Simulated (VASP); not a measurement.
# CoSi6 in VASP: a series of runs, part 2 of 2

VASP 6.6.1. Earlier steps stand in the parts before.

## (3) Relaxation of the atoms, PBEsol, collinear spin, ferromagnetic start

Contents of INCAR:

```
  PREC = Accurate
  ENCUT = 520
  EDIFF = 1E-7
  ISMEAR = 0
  SIGMA = 0.05
  LREAL = F
  LASPH = T
  NELM = 150
  ALGO = Normal
  ISIF = 2
  LWAVE = F
  LCHARG = F
  ISPIN = 2
  MAGMOM = 0 0 0 0 0 0 3
  LORBIT = 11
  LMAXMIX = 4
  LDIPOL = T
  IDIPOL = 3
  DIPOL = 0.5 0.5 0.485
  GGA = PS
  IBRION = 2
  NSW = 90
  EDIFFG = -0.03
  KPAR = 4
```

Contents of KPOINTS:

```
Automatic mesh
0
Gamma
  9 9 1
```

Contents of POSCAR:

```
CoSi6
1.0
    3.8417168264      0.0000000000      0.0000000000
   -1.9208584132      3.3270243658      0.0000000000
    0.0000000000      0.0000000000     26.0576844708
Si Co
6 1
Selective dynamics
Direct
    0.3333333333      0.6666666667      0.3261993601  F F F
    0.0000000000      0.0000000000      0.3562936366  F F F
    0.0000000000      0.0000000000      0.4465764664  F F F
    0.6666666667      0.3333333333      0.4759187092  T T T
    0.6666666667      0.3333333333      0.5684833002  T T T
    0.3333333333      0.6666666667      0.5943515514  T T T
    0.0000000000      0.0000000000      0.6265877234  T T T
```

Potentials or basis: VASP PAW PBE potentials, release 64 (Si, Co).

Launch:

```console
$ cat potpaw_PBE.64/Si/POTCAR potpaw_PBE.64/Co/POTCAR > POTCAR
$ mpirun -np 4 vasp_std > vasp.out
```

OUTCAR:

```text
PREC = Accurate
   ENCUT = 520
   EDIFF = 1E-7
   ISMEAR = 0
   LREAL = F
   LASPH = T
   NELM = 150
   ISIF = 2
   ISPIN = 2
   LORBIT = 11
   GGA = PS
   IBRION = 2
   NSW = 90
   EDIFFG = -0.03

 ion  position               nearest neighbor table
   1  0.333  0.667  0.326-   2 2.35   2 2.35   2 2.35
   2  0.000  0.000  0.356-   1 2.35   1 2.35   1 2.35   3 2.35
   3  0.000  0.000  0.447-   4 2.35   4 2.35   4 2.35   2 2.35
   4  0.667  0.333  0.476-   3 2.35   3 2.35   3 2.35   5 2.41
   5  0.667  0.333  0.568-   6 2.32   6 2.32   6 2.32   4 2.41   7 2.69   7 2.69   7 2.69
   6  0.333  0.667  0.594-   5 2.32   5 2.32   5 2.32   7 2.37   7 2.37   7 2.37
   7  0.000  0.000  0.627-   6 2.37   6 2.37   6 2.37   5 2.69   5 2.69   5 2.69

  LATTYP: Found a hexagonal cell.
 ALAT       =     3.8417168264
 C/A-ratio  =     6.7828227973

  Lattice vectors:

 A1 = (   3.8417168264,   0.0000000000,   0.0000000000)
 A2 = (  -1.9208584132,   3.3270243658,   0.0000000000)
 A3 = (   0.0000000000,   0.0000000000,  26.0576844708)

Analysis of symmetry for initial positions (statically):
=====================================================================
 Subroutine PRICEL returns:
 Original cell was already a primitive cell.

 Routine SETGRP: Setting up the symmetry group for a
 hexagonal supercell.

 Subroutine GETGRP returns: Found  6 space group operations
 (whereof  6 operations were pure point group operations)
 out of a pool of 24 trial point group operations.

The static configuration has the point symmetry C_3v.

Analysis of symmetry for dynamics (positions and initial velocities):
=====================================================================
 Subroutine PRICEL returns:
 Original cell was already a primitive cell.

 Routine SETGRP: Setting up the symmetry group for a
 hexagonal supercell.

 Subroutine GETGRP returns: Found  6 space group operations
 (whereof  6 operations were pure point group operations)
 out of a pool of 24 trial point group operations.

The dynamic configuration has the point symmetry C_3v.

Analysis of constrained symmetry for selective dynamics:
=====================================================================
 Subroutine PRICEL returns:
 Original cell was already a primitive cell.

 Routine SETGRP: Setting up the symmetry group for a
 hexagonal supercell.

 Subroutine GETGRP returns: Found  6 space group operations
 (whereof  6 operations were pure point group operations)
 out of a pool of 24 trial point group operations.

The constrained configuration has the point symmetry C_3v.

Analysis of structural, dynamic, and magnetic symmetry:
=====================================================================
 Subroutine PRICEL returns:
 Original cell was already a primitive cell.

 Routine SETGRP: Setting up the symmetry group for a
 hexagonal supercell.

 Subroutine GETGRP returns: Found  6 space group operations
 (whereof  6 operations were pure point group operations)
 out of a pool of 24 trial point group operations.

The overall configuration has the point symmetry C_3v.
[... 149 lines left out ...]

  FORCE on cell =-STRESS in cart. coord.  units (eV):
  Direction    XX          YY          ZZ          XY          YZ          ZX
  --------------------------------------------------------------------------------------
  -------------------------------------------------------------------------------------
  Total       -1.5963620     -1.5963620     -2.5740308      0.0000000     -0.0000000      0.0000000
  in kB       -7.6793564     -7.6793564    -12.3824666      0.0000000     -0.0000000      0.0000000
  external PRESSURE =      -9.2470598 kB  Pullay stress =       0.0000000 kB
[... 30 lines left out ...]
 number of electron      32.9999996 magnetization       0.8009961

------------------------ aborting loop because EDIFF is reached ----------------------------------------

 vacuum level on the upper side and lower side of the slab       (xc-potential included)        -0.007        -0.009

  FORCE on cell =-STRESS in cart. coord.  units (eV):
  Direction    XX          YY          ZZ          XY          YZ          ZX
  --------------------------------------------------------------------------------------
  -------------------------------------------------------------------------------------
  Total       -1.4190188     -1.4190188     -2.1587950      0.0000000      0.0000000      0.0000000
  in kB       -6.8262406     -6.8262406    -10.3849601      0.0000000      0.0000000      0.0000000
  external PRESSURE =      -8.0124804 kB  Pullay stress =       0.0000000 kB
[... 65 lines left out ...]
  FREE ENERGIE OF THE ION-ELECTRON SYSTEM (eV)
  ---------------------------------------------------
  free  energy   TOTEN  =       -39.9768119638 eV

  energy  without entropy=      -39.9727701569  energy(sigma->0) =      -39.97479106

 dipolmoment           0.000000      0.000000     -0.009795 electrons x Angstroem

[... ionic steps 4 to 15 ...]

--------------------------------------- Ionic step       16  -------------------------------------------

 number of electron      32.9999992 magnetization      -0.3534829

------------------------ aborting loop because EDIFF is reached ----------------------------------------
[... 77 lines left out ...]
--------------------------------------- Ionic step       18  -------------------------------------------

 number of electron      33.0000002 magnetization      -0.3441279

 dipolmoment           0.000000      0.000000      0.021630 electrons x Angstroem

 Free energy of the ion-electron system (eV)
  ---------------------------------------------------
  ext. energy  EPLUGINS =         0.00000000
  ---------------------------------------------------
  free energy    TOTEN  =       -40.36907549 eV

  energy without entropy =      -40.36616925  energy(sigma->0) =      -40.36762237

 E-fermi :  -0.6912     XC(G=0):  -4.3284

 val. band max:       -0.7308217998   @ k =   0.2222   0.1111   0.0000
 cond. band min:      -0.6249477488   @ k =   0.2222   0.2222   0.0000
 fundamental gap:      0.1058740510
 Fermi energy:        -0.6911662067

 spin component 1

 k-point     1 :       0.0000    0.0000    0.0000
  band No.  band energies     occupation
      1     -12.4761      1.00000
      2     -11.8219      1.00000
      3     -10.7255      1.00000
      4      -6.9187      1.00000
      5      -4.7112      1.00000
      6      -4.5161      1.00000
[... 289 lines left out ...]
     21       2.7854      0.00000
     22       3.3690      0.00000
 Fermi energy:        -0.6911662067

 spin component 2

 k-point     1 :       0.0000    0.0000    0.0000
  band No.  band energies     occupation
      1     -12.4727      1.00000
      2     -11.8889      1.00000
      3     -10.8235      1.00000
      4      -6.9593      1.00000
      5      -4.8731      1.00000
      6      -4.4624      1.00000
[... 289 lines left out ...]
     21       2.6543      0.00000
     22       3.2233      0.00000

------------------------ aborting loop because EDIFF is reached ----------------------------------------

 vacuum level on the upper side and lower side of the slab       (xc-potential included)         0.189        -0.108

  FORCE on cell =-STRESS in cart. coord.  units (eV):
  Direction    XX          YY          ZZ          XY          YZ          ZX
  --------------------------------------------------------------------------------------
  -------------------------------------------------------------------------------------
  Total       -1.7950331     -1.7950331      0.0788778      0.0000000     -0.0000000     -0.0000000
  in kB       -8.6350705     -8.6350705      0.3794443      0.0000000     -0.0000000     -0.0000000
  external PRESSURE =      -5.6302322 kB  Pullay stress =       0.0000000 kB
[... 22 lines left out ...]
  FREE ENERGIE OF THE ION-ELECTRON SYSTEM (eV)
  ---------------------------------------------------
  free  energy   TOTEN  =       -40.3690754890 eV

  energy  without entropy=      -40.3661692504  energy(sigma->0) =      -40.36762237

 reached required accuracy - stopping structural energy minimisation

 vacuum level on the upper side and lower side of the slab         4.579         4.277

 total charge

# of ion       s       p       d       tot
------------------------------------------
    1        0.797   0.846   0.000   1.643
    2        0.759   0.917   0.000   1.676
    3        0.765   0.915   0.000   1.680
    4        0.770   0.916   0.000   1.687
    5        0.745   0.879   0.000   1.624
    6        0.784   0.850   0.000   1.634
    7        0.513   0.543   7.564   8.620
--------------------------------------------------
tot          5.134   5.865   7.564  18.563

 magnetization (x)

# of ion       s       p       d       tot
------------------------------------------
    1       -0.027  -0.139   0.000  -0.166
    2       -0.000  -0.012   0.000  -0.012
    3       -0.005  -0.021   0.000  -0.025
    4        0.001   0.006   0.000   0.007
    5       -0.001   0.005   0.000   0.003
    6        0.005   0.017   0.000   0.022
    7       -0.000   0.012   0.124   0.136
--------------------------------------------------
tot         -0.027  -0.131   0.124  -0.035
```

Run time: 27 min. Hardware: 4 MPI ranks of Intel Xeon 6975P-C (Granite Rapids), shared host; peak memory 0.69 GiB.

What came out:

```yaml
Free_energy: -40.3691 eV
Energy_gained_by_relaxing: 217.0 meV/atom
Ionic_steps: 18
Net_moment: -0.34 μB per cell
Site_moments: Si -0.17, -0.01, -0.03, +0.01, +0.00, +0.02; Co +0.14 μB
Valence_electrons_inside_the_program's_atomic_spheres: Si 1.64, 1.68, 1.69, 1.62, 1.63 (each value once); Co 8.62
```

The path:
| step | energy change (eV) | largest force on free atoms (eV/Å) | pressure (GPa) |
| --- | --- | --- | --- |
| 1 | 0.0000 | 1.9354 | -0.92 |
| 2 | -0.3062 | 1.8581 | -0.80 |
| 3 | -1.1268 | 1.6654 | -0.78 |
| 4 | -0.9689 | 2.5179 | -1.26 |
| 5 | -1.3952 | 1.5263 | -0.87 |
| 6 | -1.4596 | 0.5425 | -0.99 |
| 7 | -1.5029 | 0.2769 | -0.98 |
| 8 | -1.5030 | 0.2797 | -0.98 |
| 9 | -1.5090 | 0.1215 | -0.89 |
| 10 | -1.5100 | 0.1092 | -0.84 |
| 11 | -1.5118 | 0.0787 | -0.81 |
| 12 | -1.5152 | 0.0945 | -0.73 |
| 13 | -1.5120 | 0.3068 | -0.55 |
| 14 | -1.5157 | 0.1088 | -0.69 |
| 15 | -1.5170 | 0.0892 | -0.65 |
| 16 | -1.5175 | 0.0749 | -0.61 |
| 17 | -1.5182 | 0.0581 | -0.60 |
| 18 | -1.5190 | 0.0156 | -0.56 |

Final structure:
```yaml
crystal:
  lattice:
    - [3.84172, 0.00000, 0.00000]
    - [-1.92086, 3.32702, 0.00000]
    - [0.00000, 0.00000, 26.05768]
  atoms:
    - { symbol: Si, position: [0.33333, 0.66667, 0.32620] }
    - { symbol: Si, position: [0.00000, 0.00000, 0.35629] }
    - { symbol: Si, position: [0.00000, 0.00000, 0.44658] }
    - { symbol: Si, position: [0.66667, 0.33333, 0.47586] }
    - { symbol: Si, position: [0.66667, 0.33333, 0.56763] }
    - { symbol: Si, position: [0.33333, 0.66667, 0.61193] }
    - { symbol: Co, position: [0.00000, 0.00000, 0.59546] }
```

Caveat: the PAW data sets were made with another functional, which shifts forces and pressure a little.
